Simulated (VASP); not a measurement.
# CdTe (F-43m) in VASP: a series of runs

Runs on CdTe. Level: PBE. Tasks: single point, relaxation of cell and atoms.

Program: VASP 6.6.1. These are calculated values, not measurements. Logs are shortened: lines on timing, memory, paths and dates and some standing lists are left out, and cuts for length are marked.

### Step 1. The cell of the first run

It takes space group F-43m (No. 216, cubic). Conventional cell: a = 6.508 Å, b = 6.508 Å, c = 6.508 Å, α = 90.00°, β = 90.00°, γ = 90.00°. Within 3.7 Å of Cd (site symmetry -43m) lie 4 Te at 2.82 Å. Within 3.7 Å of Te (site symmetry -43m) lie 4 Cd at 2.82 Å.

### Step 2. Single point, PBE

INCAR

```
PREC     = Accurate       # precision mode
ENCUT    = 520            # plane-wave cutoff, eV
EDIFF    = 1E-6           # SCF threshold, eV
ISMEAR   = 0              # smearing method
SIGMA    = 0.01           # smearing width, eV
LREAL    = F              # projectors in reciprocal space
LASPH    = T              # aspherical terms in the spheres
NELM     = 80             # most SCF steps
ALGO     = Normal         # electronic algorithm
ISIF     = 2              # what is computed and relaxed
LWAVE    = F              # write WAVECAR
LCHARG   = F              # write CHGCAR
GGA      = PE             # functional
NBANDS   = 16             # bands
```

KPOINTS

```
Automatic mesh
0
Gamma
  10 10 10
```

POSCAR

```
CdTe
1.0
    0.0000000000      3.2540186820      3.2540186820
    3.2540186820      0.0000000000      3.2540186820
    3.2540186820      3.2540186820      0.0000000000
Cd Te
1 1
Direct
    0.0000000000      0.0000000000      0.0000000000
    0.7500000000      0.7500000000      0.7500000000
```

Potentials or basis: VASP PAW PBE potentials, release 64 (Cd, Te).

Started as:

```
cat potpaw_PBE.64/Cd/POTCAR potpaw_PBE.64/Te/POTCAR > POTCAR
mpirun -np 1 vasp_std > vasp.out
```

OUTCAR:

```text
PREC = Accurate
   ENCUT = 520
   EDIFF = 1E-6
   ISMEAR = 0
   LREAL = F
   LASPH = T
   NELM = 80
   ISIF = 2
   GGA = PE

 ion  position               nearest neighbor table
   1  0.000  0.000  0.000-   2 2.82   2 2.82   2 2.82   2 2.82
   2  0.750  0.750  0.750-   1 2.82   1 2.82   1 2.82   1 2.82

  LATTYP: Found a face centered cubic cell.
 ALAT       =     6.5080373640

  Lattice vectors:

 A1 = (   0.0000000000,   3.2540186820,   3.2540186820)
 A2 = (   3.2540186820,   0.0000000000,   3.2540186820)
 A3 = (   3.2540186820,   3.2540186820,   0.0000000000)

Analysis of symmetry for initial positions (statically):
=====================================================================
 Subroutine PRICEL returns:
 Original cell was already a primitive cell.

 Routine SETGRP: Setting up the symmetry group for a
 face centered cubic supercell.

 Subroutine GETGRP returns: Found 24 space group operations
 (whereof 24 operations were pure point group operations)
 out of a pool of 48 trial point group operations.

The static configuration has the point symmetry T_d .

Analysis of symmetry for dynamics (positions and initial velocities):
=====================================================================
 Subroutine PRICEL returns:
 Original cell was already a primitive cell.

 Routine SETGRP: Setting up the symmetry group for a
 face centered cubic supercell.

 Subroutine GETGRP returns: Found 24 space group operations
 (whereof 24 operations were pure point group operations)
 out of a pool of 48 trial point group operations.

The dynamic configuration has the point symmetry T_d .

 Subroutine INISYM returns: Found 24 space group operations
 (whereof 24 operations are pure point group operations),
 and found     1 'primitive' translations

----------------------------------------------------------------------------------------

                                     Primitive cell

  volume of cell :      68.9112

  direct lattice vectors                    reciprocal lattice vectors
     0.000000000  3.254018682  3.254018682    -0.153656155  0.153656155  0.153656155
     3.254018682  0.000000000  3.254018682     0.153656155 -0.153656155  0.153656155
     3.254018682  3.254018682  0.000000000     0.153656155  0.153656155 -0.153656155

  length of vectors
     4.601877352  4.601877352  4.601877352     0.266140268  0.266140268  0.266140268

  position of ions in fractional coordinates (direct lattice)
     0.000000000  0.000000000  0.000000000
     0.750000000  0.750000000  0.750000000

  ion indices of the primitive-cell ions
   primitive index   ion index
                 1           1
                 2           2

----------------------------------------------------------------------------------------

 KPOINTS: Automatic mesh

Automatic generation of k-mesh.
 Grid dimensions read from file:
 generate k-points for:   10   10   10

 Generating k-lattice:

  Cartesian coordinates                     Fractional coordinates (reciprocal lattice)
    -0.015365616  0.015365616  0.015365616     0.100000000  0.000000000  0.000000000
     0.015365616 -0.015365616  0.015365616     0.000000000  0.100000000  0.000000000
     0.015365616  0.015365616 -0.015365616     0.000000000  0.000000000  0.100000000

  Length of vectors
     0.026614027  0.026614027  0.026614027

  Shift w.r.t. Gamma in fractional coordinates (k-lattice)
     0.000000000  0.000000000  0.000000000

 Subroutine IBZKPT returns following result:
 ===========================================

 Found     47 irreducible k-points:

 Following reciprocal coordinates:
            Coordinates               Weight
  0.000000  0.000000  0.000000      1.000000
  0.100000  0.000000  0.000000      8.000000
  0.200000  0.000000  0.000000      8.000000
  0.300000  0.000000  0.000000      8.000000
  0.400000  0.000000  0.000000      8.000000
  0.500000  0.000000  0.000000      4.000000
[... 16 lines left out ...]
  0.300000  0.300000  0.000000      6.000000
  0.400000  0.300000  0.000000     24.000000
 [... further k-points ...]
   k-points           NKPTS =     47   k-points in BZ     NKDIM =     47   number of bands    NBANDS=     16
   number of dos      NEDOS =    301   number of ions     NIONS =      2
   total plane-waves  NPLWV =  46656
   dimension x,y,z NGX =    36 NGY =   36 NGZ =   36
   dimension x,y,z NGXF=    72 NGYF=   72 NGZF=   72
   ions per type =               1   1
   NGX,Y,Z   is equivalent  to a cutoff of  13.01, 13.01, 13.01 a.u.
   NGXF,Y,Z  is equivalent  to a cutoff of  26.01, 26.01, 26.01 a.u.
 SYSTEM =  unknown system
   PREC   = accura    normal or accurate (medium, high low for compatibility)
   ISTART =      0    job   : 0-new  1-cont  2-samecut
   ICHARG =      2    charge: 1-file 2-atom 10-const
   ISPIN  =      1    spin polarized calculation?
   LNONCOLLINEAR =      F non collinear calculations
   LSORBIT =      F    spin-orbit coupling
   LASPH  =      T    aspherical Exc in radial PAW
   ENCUT  =  520.0 eV  38.22 Ry    6.18 a.u.   8.56  8.56  8.56*2*pi/ulx,y,z
   NELM   =     80;   NELMIN=  2; NELMDL= -5     # of ELM steps
   EDIFF  = 0.1E-05   stopping-criterion for ELM
   LREAL  =      F    real-space projection
   EDIFFG = 0.1E-04   stopping-criterion for IOM
   NSW    =      0    number of steps for IOM
   IBRION =     -1    ionic relax: 0-MD 1-quasi-New 2-CG
   NFREE  =      0    steps in history (QN), initial steepest desc. (CG)
   ISIF   =      2    stress and relaxation
   ISYM   =      2    0-nonsym 1-usesym 2-fastsym
   POTIM  = 0.5000    time-step for ionic-motion
   TEBEG  =    0.0;   TEEND  =   0.0 temperature during run
   PSTRESS=    0.0 pullay stress
   NELECT =      18.0000    total number of electrons
   NUPDOWN=      -1.0000    fix difference up-down
   EMIN   =  10.00;   EMAX   =-10.00  energy-range for DOS
   EFERMI =   0.00;   METHOD = LEGACY
   ISMEAR =     0;   SIGMA  =   0.01  broadening in eV -4-tet -1-fermi 0-gaus
   EFERMI_NEDOS =   21; number of points for ismear=-14 and -15
   IALGO  =     38    algorithm
   IMIX   =      4    mixing-type and parameters
     AMIX     =   0.40;   BMIX     =  1.00
     AMIX_MAG =   1.60;   BMIX_MAG =  1.00
  volume/ion in A,a.u.               =      34.46       232.52
  Fermi-wavevector in a.u.,A,eV,Ry     =   1.046491  1.977582 14.900339  1.095144
  Thomas-Fermi vector in A             =   2.181332
   LORBIT       =      0    0 simple, 1 ext, 2 COOP (PROOUT), +10 PAW based schemes
   GGA     = PE    functional components
   LHFCALC =     F    Hartree Fock is set to
   AEXX    =    0.0000 exact exchange contribution
   IVDW    =     0    specifies the selected vdW correction
   LEPSILON=     F    determine dielectric tensor
   LRPA    =     F    only Hartree local field effects (RPA)
 non-spin polarized calculation
 Gauss-broadening in eV      SIGMA  =   0.01
  energy-cutoff  :      520.00
  volume of cell :       68.91
 maximum number of plane-waves:      1875
 NGX is ok and might be reduce to    36
   NGX = 17   NGY = 17   NGZ = 17

 number of electron      18.0000000 magnetization

 Free energy of the ion-electron system (eV)
  ---------------------------------------------------
  ext. energy  EPLUGINS =         0.00000000
  ---------------------------------------------------
  free energy    TOTEN  =        -4.78903500 eV

  energy without entropy =       -4.78903500  energy(sigma->0) =       -4.78903500

 E-fermi :   2.2839     XC(G=0):  -8.5298

 val. band max:        2.2327966407   @ k =   0.0000   0.0000   0.0000
 cond. band min:       2.9668181125   @ k =   0.0000   0.0000   0.0000
 fundamental gap:      0.7340214718
 Fermi energy:         2.2838901448

 k-point     1 :       0.0000    0.0000    0.0000
  band No.  band energies     occupation
      1      -8.8698      2.00000
      2      -6.0092      2.00000
      3      -6.0092      2.00000
      4      -6.0092      2.00000
      5      -5.7578      2.00000
      6      -5.7578      2.00000
[... 8 lines left out ...]
     15      11.5694      0.00000
     16      11.5694      0.00000

 k-point     2 :       0.1000    0.0000    0.0000
  band No.  band energies     occupation
      1      -8.8329      2.00000
      2      -6.0022      2.00000
      3      -6.0022      2.00000
      4      -5.9808      2.00000
      5      -5.7584      2.00000
      6      -5.7584      2.00000
[... 8 lines left out ...]
     15      11.0161      0.00000
     16      11.0161      0.00000

 k-point     3 :       0.2000    0.0000    0.0000
  band No.  band energies     occupation
      1      -8.7359      2.00000
      2      -5.9848      2.00000
      3      -5.9848      2.00000
      4      -5.8882      2.00000
      5      -5.7588      2.00000
      6      -5.7588      2.00000
[... 8 lines left out ...]
     15      10.6378      0.00000
     16      10.6788      0.00000

 k-point     4 :       0.3000    0.0000    0.0000
  band No.  band energies     occupation
      1      -8.6164      2.00000
      2      -5.9655      2.00000
      3      -5.9655      2.00000
      4      -5.7565      2.00000
      5      -5.7565      2.00000
      6      -5.7226      2.00000
[... 8 lines left out ...]
     15      10.8798      0.00000
     16      10.8798      0.00000

 k-point     5 :       0.4000    0.0000    0.0000
  band No.  band energies     occupation
      1      -8.5211      2.00000
      2      -5.9525      2.00000
      3      -5.9525      2.00000
      4      -5.7517      2.00000
      5      -5.7517      2.00000
      6      -5.5201      2.00000
[... 8 lines left out ...]
     15      11.7099      0.00000
     16      11.7099      0.00000

 k-point     6 :       0.5000    0.0000    0.0000
  band No.  band energies     occupation
      1      -8.4853      2.00000
      2      -5.9482      2.00000
      3      -5.9482      2.00000
      4      -5.7491      2.00000
      5      -5.7491      2.00000
      6      -5.4158      2.00000
[... 8 lines left out ...]
     15      12.5139      0.00000
     16      12.5139      0.00000

 k-point     7 :       0.1000    0.1000    0.0000
  band No.  band energies     occupation
      1      -8.8207      2.00000
      2      -5.9956      2.00000
      3      -5.9956      2.00000
      4      -5.9801      2.00000
      5      -5.7620      2.00000
      6      -5.7550      2.00000
[... 8 lines left out ...]
     15      10.5147      0.00000
     16      11.6562      0.00000

 k-point     8 :       0.2000    0.1000    0.0000
  band No.  band energies     occupation
      1      -8.7438      2.00000
      2      -5.9830      2.00000
      3      -5.9778      2.00000
      4      -5.9126      2.00000
      5      -5.7640      2.00000
      6      -5.7526      2.00000
[... 8 lines left out ...]
     15      11.2046      0.00000
     16      11.3836      0.00000

 k-point     9 :       0.3000    0.1000    0.0000
  band No.  band energies     occupation
      1      -8.6321      2.00000
      2      -5.9663      2.00000
      3      -5.9576      2.00000
      4      -5.7958      2.00000
      5      -5.7499      2.00000
      6      -5.7371      2.00000
[... 8 lines left out ...]
     15      11.2160      0.00000
     16      11.4408      0.00000
[... 172 lines left out ...]
 k-point    19 :       0.5000    0.2000    0.0000
  band No.  band energies     occupation
      1      -8.4456      2.00000
      2      -5.9278      2.00000
      3      -5.9134      2.00000
      4      -5.7820      2.00000
      5      -5.7449      2.00000
      6      -5.3809      2.00000
[... 8 lines left out ...]
     15      12.5528      0.00000
     16      12.6391      0.00000

 k-point    20 :      -0.4000    0.2000    0.0000
  band No.  band energies     occupation
      1      -8.4385      2.00000
      2      -5.9276      2.00000
      3      -5.9185      2.00000
      4      -5.7679      2.00000
      5      -5.7539      2.00000
      6      -5.3466      2.00000
[... 8 lines left out ...]
     15      11.4356      0.00000
     16      12.4263      0.00000

 k-point    21 :      -0.3000    0.2000    0.0000
  band No.  band energies     occupation
      1      -8.4877      2.00000
      2      -5.9339      2.00000
      3      -5.9322      2.00000
      4      -5.7636      2.00000
      5      -5.7625      2.00000
      6      -5.4821      2.00000
[... 8 lines left out ...]
     15      11.6277      0.00000
     16      12.8221      0.00000

 k-point    22 :      -0.2000    0.2000    0.0000
  band No.  band energies     occupation
      1      -8.5764      2.00000
      2      -5.9561      2.00000
      3      -5.9444      2.00000
      4      -5.7694      2.00000
      5      -5.7675      2.00000
      6      -5.6599      2.00000
[... 8 lines left out ...]
     15      11.7833      0.00000
     16      12.4599      0.00000

 k-point    23 :       0.3000    0.3000    0.0000
  band No.  band energies     occupation
      1      -8.5356      2.00000
      2      -5.9101      2.00000
      3      -5.9101      2.00000
      4      -5.8417      2.00000
      5      -5.7384      2.00000
      6      -5.6427      2.00000
[... 8 lines left out ...]
     15      12.3138      0.00000
     16      13.6919      0.00000

 k-point    24 :       0.4000    0.3000    0.0000
  band No.  band energies     occupation
      1      -8.4622      2.00000
      2      -5.8987      2.00000
      3      -5.8905      2.00000
      4      -5.8313      2.00000
      5      -5.7357      2.00000
      6      -5.5028      2.00000
[... 8 lines left out ...]
     15      12.7141      0.00000
     16      13.8816      0.00000

 [... further k-points ...]
[... 5 lines left out ...]
  --------------------------------------------------------------------------------------
  -------------------------------------------------------------------------------------
  Total        0.9172393      0.9172393      0.9172393      0.0000000      0.0000000     -0.0000000
  in kB       21.3256908     21.3256908     21.3256908      0.0000000      0.0000000     -0.0000000
  external PRESSURE =      21.3256908 kB  Pullay stress =       0.0000000 kB

 VOLUME and BASIS-vectors are now :
 -----------------------------------------------------------------------------
  energy-cutoff  :      520.00
  volume of cell :       68.91
      direct lattice vectors                 reciprocal lattice vectors
     0.000000000  3.254018682  3.254018682    -0.153656155  0.153656155  0.153656155
     3.254018682  0.000000000  3.254018682     0.153656155 -0.153656155  0.153656155
     3.254018682  3.254018682  0.000000000     0.153656155  0.153656155 -0.153656155

 POSITION                                       TOTAL-FORCE (eV/Angst)
 -----------------------------------------------------------------------------------
      0.00000      0.00000      0.00000         0.000000      0.000000      0.000000
      4.88103      4.88103      4.88103        -0.000000     -0.000000     -0.000000
 -----------------------------------------------------------------------------------
    total drift:                                0.000000      0.000000      0.000000

  FREE ENERGIE OF THE ION-ELECTRON SYSTEM (eV)
  ---------------------------------------------------
  free  energy   TOTEN  =        -4.7890350044 eV

  energy  without entropy=       -4.7890350044  energy(sigma->0) =       -4.78903500
```

It took 40 s on 1 thread of Intel Xeon Platinum 8259CL at 2.50GHz (Skylake/Cascade Lake), shared host; peak memory 0.23 GiB.

Results:

```yaml
Free_energy: -4.7890 eV
Pressure: 2.1 GPa
Band_gap_on_the_k_mesh: 0.73 eV
```

Levels at points of the mesh, in eV from the valence-band top:
| k point | band 7 | band 8 | band 9 | band 10 | band 11 | band 12 |
| --- | --- | --- | --- | --- | --- | --- |
| (0.00, 0.00, 0.00) | 0.00 | 0.00 | 0.00 | 0.73 | 4.61 | 4.61 |
| (0.50, 0.00, 0.00) | -4.35 | -0.76 | -0.76 | 1.81 | 5.19 | 5.19 |
| (0.50, 0.50, 0.00) | -4.25 | -1.82 | -1.82 | 2.64 | 2.67 | 8.77 |

Caveat: spin-orbit coupling is left out, which moves the levels of the heavy elements.

[end of part 1 of 2]
